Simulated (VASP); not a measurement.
# GaP (F-43m) in VASP: further runs

The runs below take GaP through single point, with r2SCAN.

All numbers are computed with VASP 6.6.1; they aren't measurements. Logs are shortened: lines on timing, memory, paths and dates and some standing lists are left out, and cuts for length are marked.

## (1) The cell of the first run

It takes space group F-43m (No. 216, cubic). Conventional cell: a = 5.478 Å, b = 5.478 Å, c = 5.478 Å, α = 90.00°, β = 90.00°, γ = 90.00°. Ga (site symmetry -43m) has 4 P at 2.37 Å within 3.1 Å. P (site symmetry -43m) has 4 Ga at 2.37 Å within 3.1 Å.

## (2) Single point, r2SCAN

POSCAR

```
GaP
1.0
    0.0000000000      2.7388762500      2.7388762500
    2.7388762500      0.0000000000      2.7388762500
    2.7388762500      2.7388762500      0.0000000000
Ga P
1 1
Direct
    0.0000000000      0.0000000000      0.0000000000
    0.7500000000      0.7500000000      0.7500000000
```

INCAR.step1

```
PREC = Accurate
ENCUT = 550
ISMEAR = 0
SIGMA = 0.01
LREAL = False
LASPH = True
NELM = 120
NBANDS = 16
GGA = PE
ALGO = Normal
EDIFF = 1E-5
LWAVE = True
LCHARG = False
GGA_COMPAT = False
```

INCAR.step2

```
PREC = Accurate
ENCUT = 550
EDIFF = 1E-6
ISMEAR = 0
SIGMA = 0.01
LREAL = False
LASPH = True
NELM = 120
ALGO = Normal
ISIF = 2
LWAVE = False
LCHARG = False
METAGGA = R2SCAN
LMIXTAU = True
NBANDS = 16
ISTART = 1
GGA_COMPAT = False
```

KPOINTS

```
Automatic mesh
0
Gamma
  8 8 8
```

Potentials or basis: VASP PAW PBE potentials, release 64 (Ga_d, P).

Run with:

```console
> cat potpaw_PBE.64/Ga_d/POTCAR potpaw_PBE.64/P/POTCAR > POTCAR
> cp INCAR.step1 INCAR
> mpirun -np 1 vasp_std > vasp.out
> cp INCAR.step2 INCAR
> mpirun -np 1 vasp_std > vasp.out
```

OUTCAR:

```text
PREC = Accurate
   ENCUT = 550
   EDIFF = 1E-6
   ISMEAR = 0
   LREAL = False
   LASPH = True
   NELM = 120
   ISIF = 2
   METAGGA = R2SCAN
   ISTART = 1

 ion  position               nearest neighbor table
   1  0.000  0.000  0.000-   2 2.37   2 2.37   2 2.37   2 2.37
   2  0.750  0.750  0.750-   1 2.37   1 2.37   1 2.37   1 2.37

  LATTYP: Found a face centered cubic cell.
 ALAT       =     5.4777525000

  Lattice vectors:

 A1 = (   0.0000000000,   2.7388762500,   2.7388762500)
 A2 = (   2.7388762500,   0.0000000000,   2.7388762500)
 A3 = (   2.7388762500,   2.7388762500,   0.0000000000)

Analysis of symmetry for initial positions (statically):
=====================================================================
 Subroutine PRICEL returns:
 Original cell was already a primitive cell.

 Routine SETGRP: Setting up the symmetry group for a
 face centered cubic supercell.

 Subroutine GETGRP returns: Found 24 space group operations
 (whereof 24 operations were pure point group operations)
 out of a pool of 48 trial point group operations.

The static configuration has the point symmetry T_d .

Analysis of symmetry for dynamics (positions and initial velocities):
=====================================================================
 Subroutine PRICEL returns:
 Original cell was already a primitive cell.

 Routine SETGRP: Setting up the symmetry group for a
 face centered cubic supercell.

 Subroutine GETGRP returns: Found 24 space group operations
 (whereof 24 operations were pure point group operations)
 out of a pool of 48 trial point group operations.

The dynamic configuration has the point symmetry T_d .

 Subroutine INISYM returns: Found 24 space group operations
 (whereof 24 operations are pure point group operations),
 and found     1 'primitive' translations

----------------------------------------------------------------------------------------

                                     Primitive cell

  volume of cell :      41.0910

  direct lattice vectors                    reciprocal lattice vectors
     0.000000000  2.738876250  2.738876250    -0.182556623  0.182556623  0.182556623
     2.738876250  0.000000000  2.738876250     0.182556623 -0.182556623  0.182556623
     2.738876250  2.738876250  0.000000000     0.182556623  0.182556623 -0.182556623

  length of vectors
     3.873355938  3.873355938  3.873355938     0.316197347  0.316197347  0.316197347

  position of ions in fractional coordinates (direct lattice)
     0.000000000  0.000000000  0.000000000
     0.750000000  0.750000000  0.750000000

  ion indices of the primitive-cell ions
   primitive index   ion index
                 1           1
                 2           2

----------------------------------------------------------------------------------------

 KPOINTS: Automatic mesh

Automatic generation of k-mesh.
 Grid dimensions read from file:
 generate k-points for:    8    8    8

 Generating k-lattice:

  Cartesian coordinates                     Fractional coordinates (reciprocal lattice)
    -0.022819578  0.022819578  0.022819578     0.125000000  0.000000000  0.000000000
     0.022819578 -0.022819578  0.022819578     0.000000000  0.125000000  0.000000000
     0.022819578  0.022819578 -0.022819578     0.000000000  0.000000000  0.125000000

  Length of vectors
     0.039524668  0.039524668  0.039524668

  Shift w.r.t. Gamma in fractional coordinates (k-lattice)
     0.000000000  0.000000000  0.000000000

 Subroutine IBZKPT returns following result:
 ===========================================

 Found     29 irreducible k-points:

 Following reciprocal coordinates:
            Coordinates               Weight
  0.000000  0.000000  0.000000      1.000000
  0.125000  0.000000  0.000000      8.000000
  0.250000  0.000000  0.000000      8.000000
  0.375000  0.000000  0.000000      8.000000
  0.500000  0.000000  0.000000      4.000000
  0.125000  0.125000  0.000000      6.000000
[... 16 lines left out ...]
  0.500000  0.250000  0.125000     48.000000
 -0.375000  0.250000  0.125000     24.000000
 [... further k-points ...]
   k-points           NKPTS =     29   k-points in BZ     NKDIM =     29   number of bands    NBANDS=     16
   number of dos      NEDOS =    301   number of ions     NIONS =      2
   total plane-waves  NPLWV =  27000
   dimension x,y,z NGX =    30 NGY =   30 NGZ =   30
   dimension x,y,z NGXF=    60 NGYF=   60 NGZF=   60
   ions per type =               1   1
   NGX,Y,Z   is equivalent  to a cutoff of  12.88, 12.88, 12.88 a.u.
   NGXF,Y,Z  is equivalent  to a cutoff of  25.75, 25.75, 25.75 a.u.
 SYSTEM =  unknown system
   PREC   = accura    normal or accurate (medium, high low for compatibility)
   ISTART =      1    job   : 0-new  1-cont  2-samecut
   ICHARG =      0    charge: 1-file 2-atom 10-const
   ISPIN  =      1    spin polarized calculation?
   LNONCOLLINEAR =      F non collinear calculations
   LSORBIT =      F    spin-orbit coupling
   LASPH  =      T    aspherical Exc in radial PAW
   ENCUT  =  550.0 eV  40.42 Ry    6.36 a.u.   7.41  7.41  7.41*2*pi/ulx,y,z
   NELM   =    120;   NELMIN=  2; NELMDL=  0     # of ELM steps
   EDIFF  = 0.1E-05   stopping-criterion for ELM
   LREAL  =      F    real-space projection
[... 7 lines left out ...]
   TEBEG  =    0.0;   TEEND  =   0.0 temperature during run
   PSTRESS=    0.0 pullay stress
   NELECT =      18.0000    total number of electrons
   NUPDOWN=      -1.0000    fix difference up-down
   EMIN   =  10.00;   EMAX   =-10.00  energy-range for DOS
   EFERMI =   0.00;   METHOD = LEGACY
   ISMEAR =     0;   SIGMA  =   0.01  broadening in eV -4-tet -1-fermi 0-gaus
   EFERMI_NEDOS =   21; number of points for ismear=-14 and -15
   IALGO  =     38    algorithm
   IMIX   =      4    mixing-type and parameters
     AMIX     =   0.40;   BMIX     =  1.00
     AMIX_MAG =   1.60;   BMIX_MAG =  1.00
  volume/ion in A,a.u.               =      20.55       138.65
  Fermi-wavevector in a.u.,A,eV,Ry     =   1.243321  2.349536 21.032526  1.545847
  Thomas-Fermi vector in A             =   2.377637
   LORBIT       =      0    0 simple, 1 ext, 2 COOP (PROOUT), +10 PAW based schemes
   METAGGA = R2SCAN    functional components
   LHFCALC =     F    Hartree Fock is set to
   AEXX    =    0.0000 exact exchange contribution
   IVDW    =     0    specifies the selected vdW correction
   LEPSILON=     F    determine dielectric tensor
   LRPA    =     F    only Hartree local field effects (RPA)
 non-spin polarized calculation
 Gauss-broadening in eV      SIGMA  =   0.01
  energy-cutoff  :      550.00
  volume of cell :       41.09
 maximum number of plane-waves:      1243
 NGX is ok and might be reduce to    30

 number of electron      17.9999994 magnetization

 Free energy of the ion-electron system (eV)
  ---------------------------------------------------
  ext. energy  EPLUGINS =         0.00000000
  ---------------------------------------------------
  free energy    TOTEN  =       -21.46049289 eV

  energy without entropy =      -21.46049289  energy(sigma->0) =      -21.46049289

 E-fermi :   4.3716     XC(G=0): -10.4759

 val. band max:        4.3093641657   @ k =   0.0000   0.0000   0.0000
 cond. band min:       6.2338008708   @ k =   0.3750   0.3750   0.0000
 fundamental gap:      1.9244367051
 Fermi energy:         4.3716228748

 k-point     1 :       0.0000    0.0000    0.0000
  band No.  band energies     occupation
      1     -10.6562      2.00000
      2     -10.6562      2.00000
      3     -10.6562      2.00000
      4     -10.5472      2.00000
      5     -10.5472      2.00000
      6      -8.5969      2.00000
[... 8 lines left out ...]
     15      14.5630      0.00000
     16      14.5630      0.00000

 k-point     2 :       0.1250    0.0000    0.0000
  band No.  band energies     occupation
      1     -10.6712      2.00000
      2     -10.6514      2.00000
      3     -10.6514      2.00000
      4     -10.5472      2.00000
      5     -10.5472      2.00000
      6      -8.3877      2.00000
[... 8 lines left out ...]
     15      13.9440      0.00000
     16      14.6025      0.00000

 k-point     3 :       0.2500    0.0000    0.0000
  band No.  band energies     occupation
      1     -10.7037      2.00000
      2     -10.6410      2.00000
      3     -10.6410      2.00000
      4     -10.5460      2.00000
      5     -10.5460      2.00000
      6      -7.7974      2.00000
[... 8 lines left out ...]
     15      13.7685      0.00000
     16      14.8207      0.00000

 k-point     4 :       0.3750    0.0000    0.0000
  band No.  band energies     occupation
      1     -10.7324      2.00000
      2     -10.6327      2.00000
      3     -10.6327      2.00000
      4     -10.5424      2.00000
      5     -10.5424      2.00000
      6      -6.9806      2.00000
[... 8 lines left out ...]
     15      15.0180      0.00000
     16      15.0180      0.00000

 k-point     5 :       0.5000    0.0000    0.0000
  band No.  band energies     occupation
      1     -10.7434      2.00000
      2     -10.6300      2.00000
      3     -10.6300      2.00000
      4     -10.5402      2.00000
      5     -10.5402      2.00000
      6      -6.4863      2.00000
[... 8 lines left out ...]
     15      16.5906      0.00000
     16      16.5906      0.00000

 k-point     6 :       0.1250    0.1250    0.0000
  band No.  band energies     occupation
      1     -10.6805      2.00000
      2     -10.6469      2.00000
      3     -10.6469      2.00000
      4     -10.5513      2.00000
      5     -10.5440      2.00000
      6      -8.3183      2.00000
[... 8 lines left out ...]
     15      14.8193      0.00000
     16      14.9719      0.00000
[... 267 lines left out ...]
 k-point    21 :       0.5000    0.5000    0.0000
  band No.  band energies     occupation
      1     -10.7805      2.00000
      2     -10.5895      2.00000
      3     -10.5895      2.00000
      4     -10.5825      2.00000
      5     -10.5251      2.00000
      6      -5.5717      2.00000
[... 8 lines left out ...]
     15      17.3136      0.00000
     16      17.9183      0.00000

 k-point    22 :       0.3750    0.2500    0.1250
  band No.  band energies     occupation
      1     -10.7284      2.00000
      2     -10.6286      2.00000
      3     -10.6246      2.00000
      4     -10.5578      2.00000
      5     -10.5381      2.00000
      6      -7.2966      2.00000
[... 8 lines left out ...]
     15      16.0028      0.00000
     16      17.3805      0.00000

 k-point    23 :       0.5000    0.2500    0.1250
  band No.  band energies     occupation
      1     -10.7451      2.00000
      2     -10.6240      2.00000
      3     -10.6152      2.00000
      4     -10.5558      2.00000
      5     -10.5382      2.00000
      6      -6.5293      2.00000
[... 8 lines left out ...]
     15      16.4540      0.00000
     16      17.7818      0.00000

 k-point    24 :      -0.3750    0.2500    0.1250
  band No.  band energies     occupation
      1     -10.7512      2.00000
      2     -10.6231      2.00000
      3     -10.6118      2.00000
      4     -10.5524      2.00000
      5     -10.5399      2.00000
      6      -6.0721      2.00000
[... 8 lines left out ...]
     15      16.9217      0.00000
     16      17.4675      0.00000

 [... further k-points ...]

------------------------ aborting loop because EDIFF is reached ----------------------------------------

  FORCE on cell =-STRESS in cart. coord.  units (eV):
  Direction    XX          YY          ZZ          XY          YZ          ZX
  --------------------------------------------------------------------------------------
  -------------------------------------------------------------------------------------
  Total       -0.3322761     -0.3322761     -0.3322761      0.0000000      0.0000000     -0.0000000
  in kB      -12.9557489    -12.9557489    -12.9557489      0.0000000      0.0000000     -0.0000000
  external PRESSURE =     -12.9557489 kB  Pullay stress =       0.0000000 kB

 VOLUME and BASIS-vectors are now :
 -----------------------------------------------------------------------------
  energy-cutoff  :      550.00
  volume of cell :       41.09
      direct lattice vectors                 reciprocal lattice vectors
     0.000000000  2.738876250  2.738876250    -0.182556623  0.182556623  0.182556623
     2.738876250  0.000000000  2.738876250     0.182556623 -0.182556623  0.182556623
     2.738876250  2.738876250  0.000000000     0.182556623  0.182556623 -0.182556623

 POSITION                                       TOTAL-FORCE (eV/Angst)
 -----------------------------------------------------------------------------------
      0.00000      0.00000      0.00000         0.000000      0.000000     -0.000000
      4.10831      4.10831      4.10831        -0.000000     -0.000000      0.000000
 -----------------------------------------------------------------------------------
    total drift:                                0.000002      0.000002      0.000002

  FREE ENERGIE OF THE ION-ELECTRON SYSTEM (eV)
  ---------------------------------------------------
  free  energy   TOTEN  =       -21.4604928874 eV

  energy  without entropy=      -21.4604928874  energy(sigma->0) =      -21.46049289
```

Run time: 77 s. Hardware: 1 thread of Intel Xeon 8481C, shared host; peak memory 0.18 GiB.

Results:

```yaml
Free_energy: -21.4605 eV
Pressure: -1.3 GPa
Band_gap_on_the_k_mesh: 1.92 eV (least direct gap 2.21 eV)
```

Caveat: the PAW data sets were made with another functional, which shifts forces and pressure a little.

## (3) Single point, r2SCAN

This run uses another cell than the first one, of 20.24 Å³/atom.

POSCAR

```
GaP
1.0
    0.0000000000      2.7252500000      2.7252500000
    2.7252500000      0.0000000000      2.7252500000
    2.7252500000      2.7252500000      0.0000000000
Ga P
1 1
Direct
    0.0000000000      0.0000000000      0.0000000000
    0.7500000000      0.7500000000      0.7500000000
```

INCAR.step1

```
SYSTEM = GaP
  PREC = Accurate
  ENCUT = 550
  ISMEAR = -1
  SIGMA = 0.1
  LREAL = .False.
  LASPH = .True.
  NELM = 120
  NBANDS = 16
  GGA = PE
  ALGO = Normal
  EDIFF = 1E-5
  LWAVE = .True.
  LCHARG = .False.
  GGA_COMPAT = .False.
```

INCAR.step2

```
SYSTEM = GaP
  PREC = Accurate
  ENCUT = 550
  EDIFF = 1E-6
  ISMEAR = -1
  SIGMA = 0.1
  LREAL = .False.
  LASPH = .True.
  NELM = 120
  ALGO = Normal
  ISIF = 2
  LWAVE = .False.
  LCHARG = .False.
  METAGGA = R2SCAN
  LMIXTAU = .True.
  NBANDS = 16
  ISTART = 1
  GGA_COMPAT = .False.
```

KPOINTS

```
regular mesh
0
Gamma
  10 10 10
  0 0 0
```

Potentials or basis: VASP PAW PBE potentials, release 64 (Ga_d, P).

Run with:

```console
> cat potpaw_PBE.64/Ga_d/POTCAR potpaw_PBE.64/P/POTCAR > POTCAR
> cp INCAR.step1 INCAR
> mpirun -np 1 vasp_std > vasp.out
> cp INCAR.step2 INCAR
> mpirun -np 1 vasp_std > vasp.out
```

OUTCAR:

```text
SYSTEM = GaP
   PREC = Accurate
   ENCUT = 550
   EDIFF = 1E-6
   ISMEAR = -1
   LREAL = .False.
   LASPH = .True.
   NELM = 120
   ISIF = 2
   METAGGA = R2SCAN
   ISTART = 1

 ion  position               nearest neighbor table
   1  0.000  0.000  0.000-   2 2.36   2 2.36   2 2.36   2 2.36
   2  0.750  0.750  0.750-   1 2.36   1 2.36   1 2.36   1 2.36

  LATTYP: Found a face centered cubic cell.
 ALAT       =     5.4505000000

  Lattice vectors:

 A1 = (   0.0000000000,   2.7252500000,   2.7252500000)
 A2 = (   2.7252500000,   0.0000000000,   2.7252500000)
 A3 = (   2.7252500000,   2.7252500000,   0.0000000000)

Analysis of symmetry for initial positions (statically):
=====================================================================
 Subroutine PRICEL returns:
 Original cell was already a primitive cell.

 Routine SETGRP: Setting up the symmetry group for a
 face centered cubic supercell.

 Subroutine GETGRP returns: Found 24 space group operations
 (whereof 24 operations were pure point group operations)
 out of a pool of 48 trial point group operations.

[... 161 lines left out ...]

 E-fermi :   5.3750     XC(G=0): -10.5492

 val. band max:        4.4610956399   @ k =   0.0000   0.0000   0.0000
 cond. band min:       6.3253535546   @ k =   0.4000   0.4000   0.0000
 fundamental gap:      1.8642579147
 Fermi energy:         5.3750086908

 k-point     1 :       0.0000    0.0000    0.0000
  band No.  band energies     occupation
      1     -10.5272      2.00000
      2     -10.5272      2.00000
      3     -10.5272      2.00000
      4     -10.4134      2.00000
      5     -10.4134      2.00000
      6      -8.5603      2.00000
[... 433 lines left out ...]
      3     -10.4735      2.00000
      4     -10.4394      2.00000
      5     -10.3959      2.00000
      6      -6.4873      2.00000
[... 8 lines left out ...]
     15      16.8576      0.00000
     16      19.0136      0.00000

 [... further k-points ...]

------------------------ aborting loop because EDIFF is reached ----------------------------------------

  FORCE on cell =-STRESS in cart. coord.  units (eV):
  Direction    XX          YY          ZZ          XY          YZ          ZX
  --------------------------------------------------------------------------------------
  -------------------------------------------------------------------------------------
  Total       -0.0056088     -0.0056088     -0.0056088      0.0000000      0.0000000     -0.0000000
  in kB       -0.2219903     -0.2219903     -0.2219903      0.0000000      0.0000000     -0.0000000
  external PRESSURE =      -0.2219903 kB  Pullay stress =       0.0000000 kB

 VOLUME and BASIS-vectors are now :
 -----------------------------------------------------------------------------
  energy-cutoff  :      550.00
  volume of cell :       40.48
      direct lattice vectors                 reciprocal lattice vectors
     0.000000000  2.725250000  2.725250000    -0.183469406  0.183469406  0.183469406
     2.725250000  0.000000000  2.725250000     0.183469406 -0.183469406  0.183469406
     2.725250000  2.725250000  0.000000000     0.183469406  0.183469406 -0.183469406

 POSITION                                       TOTAL-FORCE (eV/Angst)
 -----------------------------------------------------------------------------------
      0.00000      0.00000      0.00000         0.000000      0.000000      0.000000
      4.08788      4.08788      4.08788        -0.000000     -0.000000     -0.000000
 -----------------------------------------------------------------------------------
    total drift:                                0.000002      0.000002      0.000002

  FREE ENERGIE OF THE ION-ELECTRON SYSTEM (eV)
  ---------------------------------------------------
  free  energy   TOTEN  =       -21.4646376573 eV

  energy  without entropy=      -21.4646333054  energy(sigma->0) =      -21.46463548
```

Wall time 2.3 min (1 thread of Intel Xeon 8481C, shared host); peak memory 0.18 GiB.

What came out:

```yaml
Free_energy: -21.4646 eV
Pressure: 0.0 GPa
Band_gap_on_the_k_mesh: 1.86 eV (least direct gap 2.34 eV)
```

Caveat: the PAW data sets were made with another functional, which shifts forces and pressure a little. A k mesh can miss the band edges.
